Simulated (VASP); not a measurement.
# BaTaS3 (P6_3/mmc) in VASP: single point with LDA+U

Aim: the single point of BaTaS3 with LDA+U.

All numbers are computed with VASP 6.6.1; they aren't measurements. Logs are shortened: lines on timing, memory, paths and dates and some standing lists are left out, and cuts for length are marked.

## 1. The cell of the first run

Symmetry: P6_3/mmc, No. 194, hexagonal system. The conventional cell has a = 6.846 Å, b = 6.846 Å, c = 5.744 Å, α = 90.00°, β = 90.00°, γ = 120.00°. Ba (site symmetry -6m2) has 12 S at 3.42 to 3.47 Å and 6 Ta at 4.21 Å within 4.5 Å. Within 3.2 Å of Ta (site symmetry -3m) lie 6 S at 2.46 Å and 2 Ta at 2.87 Å. Within 3.2 Å of S (site symmetry mm2) lie 2 Ta at 2.46 Å.

## 2. Single point, LDA+U, collinear spin

INCAR

```
  ALGO = Normal
  EDIFF = 1E-7
  ENCUT = 520
  GGA = CA
  ISIF = 2
  ISMEAR = 0
  ISPIN = 2
  LASPH = T
  LCHARG = T
  LDAU = T
  LDAUJ = 0 0 0
  LDAUL = -1 2 -1
  LDAUPRINT = 1
  LDAUTYPE = 2
  LDAUU = 0 1 0
  LELF = T
  LMAXMIX = 4
  LORBIT = 11
  LREAL = F
  LVHAR = T
  LWAVE = F
  MAGMOM = 0 0 1 1 0 0 0 0 0 0
  NBANDS = 54
  NELM = 150
  PREC = Accurate
  SIGMA = 0.05
```

KPOINTS

```
k-points
0
Gamma
  3 3 4
```

POSCAR

```
BaTaS3
1.0
    6.8459999500      0.0000000000      0.0000000000
   -3.4229999800      5.9288098700      0.0000000000
    0.0000000000      0.0000000000      5.7439999300
Ba Ta S
2 2 6
Direct
    0.3333333333      0.6666666667      0.7500000000
    0.6666666667      0.3333333333      0.2500000000
    0.0000000000      0.0000000000      0.0000000000
    0.0000000000      0.0000000000      0.5000000000
    0.1686000000      0.3372000000      0.2500000000
    0.8314000000      0.1686000000      0.7500000000
    0.6628000000      0.8314000000      0.2500000000
    0.8314000000      0.6628000000      0.7500000000
    0.1686000000      0.8314000000      0.2500000000
    0.3372000000      0.1686000000      0.7500000000
```

Potentials or basis: VASP PAW LDA potentials, release 64 (Ba_sv, Ta_pv, S).

Command:

```console
cat potpaw_LDA.64/Ba_sv/POTCAR potpaw_LDA.64/Ta_pv/POTCAR potpaw_LDA.64/S/POTCAR > POTCAR
mpirun -np 1 vasp_std > vasp.out
```

OUTCAR:

```text
EDIFF = 1E-7
   ENCUT = 520
   GGA = CA
   ISIF = 2
   ISMEAR = 0
   ISPIN = 2
   LASPH = T
   LORBIT = 11
   LREAL = F
   NELM = 150
   PREC = Accurate

 ion  position               nearest neighbor table
   1  0.333  0.667  0.750-   6 3.42   6 3.42   8 3.42   8 3.42  10 3.42  10 3.42   7 3.47   7 3.47
                             5 3.47   5 3.47   9 3.47   9 3.47
   2  0.667  0.333  0.250-   9 3.42   9 3.42   5 3.42   5 3.42   7 3.42   7 3.42  10 3.47  10 3.47
                             8 3.47   8 3.47   6 3.47   6 3.47
   3  0.000  0.000  0.000-   7 2.46  10 2.46   8 2.46   5 2.46   9 2.46   6 2.46   4 2.87   4 2.87

   4  0.000  0.000  0.500-   7 2.46  10 2.46   8 2.46   5 2.46   9 2.46   6 2.46   3 2.87   3 2.87

   5  0.169  0.337  0.250-   3 2.46   4 2.46   2 3.42   2 3.42   1 3.47   1 3.47
   6  0.831  0.169  0.750-   3 2.46   4 2.46   1 3.42   1 3.42   2 3.47   2 3.47
   7  0.663  0.831  0.250-   3 2.46   4 2.46   2 3.42   2 3.42   1 3.47   1 3.47
   8  0.831  0.663  0.750-   3 2.46   4 2.46   1 3.42   1 3.42   2 3.47   2 3.47
   9  0.169  0.831  0.250-   3 2.46   4 2.46   2 3.42   2 3.42   1 3.47   1 3.47
  10  0.337  0.169  0.750-   3 2.46   4 2.46   1 3.42   1 3.42   2 3.47   2 3.47

  LATTYP: Found a hexagonal cell.
 ALAT       =     6.8459999500
 C/A-ratio  =     0.8390300865

  Lattice vectors:

 A1 = (   6.8459999500,   0.0000000000,   0.0000000000)
 A2 = (  -3.4229999800,   5.9288098700,   0.0000000000)
 A3 = (   0.0000000000,   0.0000000000,   5.7439999300)

Analysis of symmetry for initial positions (statically):
=====================================================================
 Subroutine PRICEL returns:
 Original cell was already a primitive cell.

 Routine SETGRP: Setting up the symmetry group for a
 hexagonal supercell.

 Subroutine GETGRP returns: Found 24 space group operations
 (whereof 12 operations were pure point group operations)
 out of a pool of 24 trial point group operations.

The static configuration has the point symmetry D_3d.
 The point group associated with its full space group is D_6h.

Analysis of symmetry for dynamics (positions and initial velocities):
=====================================================================
 Subroutine PRICEL returns:
 Original cell was already a primitive cell.

 Routine SETGRP: Setting up the symmetry group for a
 hexagonal supercell.

 Subroutine GETGRP returns: Found 24 space group operations
 (whereof 12 operations were pure point group operations)
 out of a pool of 24 trial point group operations.

The dynamic configuration has the point symmetry D_3d.
 The point group associated with its full space group is D_6h.

Analysis of structural, dynamic, and magnetic symmetry:
=====================================================================
 Subroutine PRICEL returns:
 Original cell was already a primitive cell.

 Routine SETGRP: Setting up the symmetry group for a
 hexagonal supercell.

 Subroutine GETGRP returns: Found 24 space group operations
 (whereof 12 operations were pure point group operations)
 out of a pool of 24 trial point group operations.

The overall configuration has the point symmetry D_3d.
 The point group associated with its full space group is D_6h.

 Subroutine INISYM returns: Found 24 space group operations
 (whereof 12 operations are pure point group operations),
 and found     1 'primitive' translations

----------------------------------------------------------------------------------------

                                     Primitive cell

  volume of cell :     233.1411

  direct lattice vectors                    reciprocal lattice vectors
     6.845999950  0.000000000  0.000000000     0.146070699  0.084333958  0.000000000
    -3.422999980  5.928809870  0.000000000     0.000000000  0.168667915  0.000000000
     0.000000000  0.000000000  5.743999930     0.000000000  0.000000000  0.174094710

  length of vectors
[... 161 lines left out ...]

 onsite density matrix

spin component  1

  0.1915  0.0000  0.0000  0.0638  0.0000
  0.0000  0.2194 -0.0000 -0.0000  0.0638
  0.0000 -0.0000  0.3356  0.0000 -0.0000
  0.0638 -0.0000  0.0000  0.2194 -0.0000
  0.0000  0.0638 -0.0000 -0.0000  0.1915

spin component  2

  0.1916  0.0000  0.0000  0.0638  0.0000
  0.0000  0.2194 -0.0000 -0.0000  0.0638
  0.0000 -0.0000  0.3356  0.0000 -0.0000
  0.0638 -0.0000  0.0000  0.2194 -0.0000
  0.0000  0.0638 -0.0000 -0.0000  0.1916

 occupancies and eigenvectors

  o =  0.1402  v = -0.4934  0.4852  0.0000  0.3972 -0.6027  0.0000  0.0000  0.0000  0.0000  0.0000      0.0000  0.0000  0.0000  0.0000  0.0000  0.0000  0.0000  0.0000  0.0000  0.0000
  o =  0.1402  v =  0.6027  0.3972 -0.0000 -0.4852 -0.4934  0.0000  0.0000  0.0000  0.0000  0.0000      0.0000  0.0000  0.0000  0.0000  0.0000  0.0000  0.0000  0.0000  0.0000  0.0000
  o =  0.1402  v =  0.0000  0.0000  0.0000  0.0000  0.0000 -0.4934  0.4852  0.0000  0.3972 -0.6027      0.0000  0.0000  0.0000  0.0000  0.0000  0.0000  0.0000  0.0000  0.0000  0.0000
  o =  0.1402  v =  0.0000  0.0000  0.0000  0.0000  0.0000  0.6027  0.3972 -0.0000 -0.4852 -0.4934      0.0000  0.0000  0.0000  0.0000  0.0000  0.0000  0.0000  0.0000  0.0000  0.0000
  o =  0.2708  v =  0.3972  0.6027 -0.0000  0.4935  0.4852  0.0000  0.0000  0.0000  0.0000  0.0000      0.0000  0.0000  0.0000  0.0000  0.0000  0.0000  0.0000  0.0000  0.0000  0.0000
  o =  0.2708  v = -0.4852  0.4935  0.0000 -0.6027  0.3972  0.0000  0.0000  0.0000  0.0000  0.0000      0.0000  0.0000  0.0000  0.0000  0.0000  0.0000  0.0000  0.0000  0.0000  0.0000
  o =  0.2708  v =  0.0000  0.0000  0.0000  0.0000  0.0000  0.3972  0.6027 -0.0000  0.4934  0.4852      0.0000  0.0000  0.0000  0.0000  0.0000  0.0000  0.0000  0.0000  0.0000  0.0000
  o =  0.2708  v =  0.0000  0.0000  0.0000  0.0000  0.0000 -0.4852  0.4934  0.0000 -0.6027  0.3972      0.0000  0.0000  0.0000  0.0000  0.0000  0.0000  0.0000  0.0000  0.0000  0.0000
  o =  0.3356  v =  0.0000 -0.0000  1.0000  0.0000 -0.0000  0.0000  0.0000  0.0000  0.0000  0.0000      0.0000  0.0000  0.0000  0.0000  0.0000  0.0000  0.0000  0.0000  0.0000  0.0000
  o =  0.3356  v =  0.0000  0.0000  0.0000  0.0000  0.0000  0.0000 -0.0000  1.0000  0.0000 -0.0000      0.0000  0.0000  0.0000  0.0000  0.0000  0.0000  0.0000  0.0000  0.0000  0.0000

 number of electron      77.9999994 magnetization      -0.0000565

 Free energy of the ion-electron system (eV)
  ---------------------------------------------------
  ext. energy  EPLUGINS =         0.00000000
  ---------------------------------------------------
  free energy    TOTEN  =       -71.98807855 eV

  energy without entropy =      -71.98332610  energy(sigma->0) =      -71.98570232

 E-fermi :   5.1948     XC(G=0): -10.1546

 val. band max:        5.1456389603   @ k =   0.0000   0.0000   0.5000
 cond. band min:       5.2413028936   @ k =   0.3333  -0.0000   0.5000
 fundamental gap:      0.0956639333
 Fermi energy:         5.1947944458

 spin component 1

 k-point     1 :       0.0000    0.0000    0.0000
  band No.  band energies     occupation
      1     -31.0738      1.00000
      2     -30.9130      1.00000
      3     -30.9130      1.00000
      4     -30.8044      1.00000
      5     -30.8044      1.00000
      6     -30.2570      1.00000
[... 475 lines left out ...]
     50       8.3935      0.00000
     51       8.8005      0.00000
 Fermi energy:         5.1947944458

 spin component 2

 k-point     1 :       0.0000    0.0000    0.0000
  band No.  band energies     occupation
      1     -31.0738      1.00000
      2     -30.9130      1.00000
      3     -30.9130      1.00000
      4     -30.8043      1.00000
      5     -30.8043      1.00000
      6     -30.2570      1.00000
[... 475 lines left out ...]
     50       8.3935      0.00000
     51       8.8005      0.00000
 [bands above 51 left out]

------------------------ aborting loop because EDIFF is reached ----------------------------------------

  FORCE on cell =-STRESS in cart. coord.  units (eV):
  Direction    XX          YY          ZZ          XY          YZ          ZX
  --------------------------------------------------------------------------------------
  -------------------------------------------------------------------------------------
  Total       -2.1417470     -2.1417470     -4.8669717      0.0000000     -0.0000000     -0.0000000
  in kB      -14.7183767    -14.7183767    -33.4464909      0.0000000     -0.0000000     -0.0000000
  external PRESSURE =     -20.9610814 kB  Pullay stress =       0.0000000 kB

 VOLUME and BASIS-vectors are now :
 -----------------------------------------------------------------------------
  energy-cutoff  :      520.00
  volume of cell :      233.14
      direct lattice vectors                 reciprocal lattice vectors
     6.845999950  0.000000000  0.000000000     0.146070699  0.084333958  0.000000000
    -3.422999980  5.928809870  0.000000000     0.000000000  0.168667915  0.000000000
     0.000000000  0.000000000  5.743999930     0.000000000  0.000000000  0.174094710

 POSITION                                       TOTAL-FORCE (eV/Angst)
 -----------------------------------------------------------------------------------
     -0.00000      3.95254      4.30800         0.000000      0.000000      0.000000
      3.42300      1.97627      1.43600         0.000000     -0.000000      0.000000
      0.00000      0.00000      0.00000         0.000000      0.000000      0.000000
      0.00000      0.00000      2.87200         0.000000      0.000000      0.000000
     -0.00000      1.99919      1.43600        -0.000000      0.358546     -0.000000
      5.11465      0.99960      4.30800        -0.310510      0.179273      0.000000
      1.69165      4.92921      1.43600        -0.310510     -0.179273      0.000000
      3.42300      3.92962      4.30800         0.000000     -0.358546      0.000000
     -1.69165      4.92921      1.43600         0.310510     -0.179273      0.000000
      1.73135      0.99960      4.30800         0.310510      0.179273     -0.000000
 -----------------------------------------------------------------------------------
    total drift:                               -0.000001      0.000000     -0.000000

  FREE ENERGIE OF THE ION-ELECTRON SYSTEM (eV)
  ---------------------------------------------------
  free  energy   TOTEN  =       -71.9880785453 eV

  energy  without entropy=      -71.9833261005  energy(sigma->0) =      -71.98570232

 total charge

# of ion       s       p       d       tot
------------------------------------------
    1        1.989   5.590   0.227   7.805
    2        1.989   5.590   0.227   7.805
    3        0.324   6.231   2.270   8.825
    4        0.324   6.231   2.270   8.825
    5        1.336   2.418   0.000   3.754
    6        1.336   2.418   0.000   3.754
    7        1.336   2.418   0.000   3.754
    8        1.336   2.418   0.000   3.754
    9        1.336   2.418   0.000   3.754
   10        1.336   2.418   0.000   3.754
--------------------------------------------------
tot         12.644  38.148   4.992  55.784

 magnetization (x)

# of ion       s       p       d       tot
------------------------------------------
    1       -0.000  -0.000  -0.000  -0.000
    2       -0.000  -0.000  -0.000  -0.000
    3        0.000   0.000  -0.000   0.000
    4        0.000   0.000  -0.000   0.000
    5        0.000  -0.000   0.000  -0.000
    6        0.000  -0.000   0.000  -0.000
    7        0.000  -0.000   0.000  -0.000
    8        0.000  -0.000   0.000  -0.000
    9        0.000  -0.000   0.000  -0.000
   10        0.000  -0.000   0.000  -0.000
--------------------------------------------------
tot          0.000   0.000  -0.000   0.000
```

Wall time 9.6 min (1 thread of Intel Xeon 8481C, shared host); peak memory 0.41 GiB.

Results:

```
Free energy                                           : -71.9881 eV
Pressure                                              : -2.1 GPa
Largest force                                         : 0.359 eV/Å
Band gap on the k mesh                                : zero (filled and empty bands overlap)
Net moment                                            : 0.00 μB per cell
Valence electrons inside the program's atomic spheres : Ba 7.80; Ta 8.82; S 3.75
```

Forces in eV/Å, atoms in the order of the input:
```
Ba   0.000  0.000  0.000
Ba   0.000  0.000  0.000
Ta   0.000  0.000  0.000
Ta   0.000  0.000  0.000
S    0.000  0.359  0.000
S   -0.311  0.179  0.000
S   -0.311 -0.179  0.000
S    0.000 -0.359  0.000
S    0.311 -0.179  0.000
S    0.311  0.179  0.000
```

Levels at points of the mesh, in eV from the Fermi level:
Spin up:
```
           k point  band 35  band 36  band 37  band 38  band 39  band 40  band 41  band 42  band 43  band 44
(0.00, 0.00, 0.00)    -2.58    -1.93    -1.72    -1.72    -1.35    -0.28    -0.28     0.54     0.54     1.60
(0.00, 0.00, 0.50)    -1.82    -1.82    -1.82    -1.82    -0.05    -0.05     0.21     0.21     0.21     0.21
```
Spin down:
| k point | band 37 | band 38 | band 39 | band 40 | band 41 | band 42 |
| --- | --- | --- | --- | --- | --- | --- |
| (0.00, 0.00, 0.00) | -1.72 | -1.72 | -1.35 | -0.28 | -0.28 | 0.54 |
| (0.00, 0.00, 0.50) | -1.82 | -1.82 | -0.05 | -0.05 | 0.21 | 0.21 |

Eigenvalues of the final occupation matrices:
```tsv
site	spin	trace	eigenvalues
site 3 d	1	1.16	0.14 0.14 0.27 0.27 0.34
site 3 d	2	1.16	0.14 0.14 0.27 0.27 0.34
site 4 d	1	1.16	0.14 0.14 0.27 0.27 0.34
site 4 d	2	1.16	0.14 0.14 0.27 0.27 0.34
```

Caveat: spin-orbit coupling is left out, which moves the levels of the heavy elements.

The gap in the log of VASP goes by the Fermi energy; the results here count the filled bands.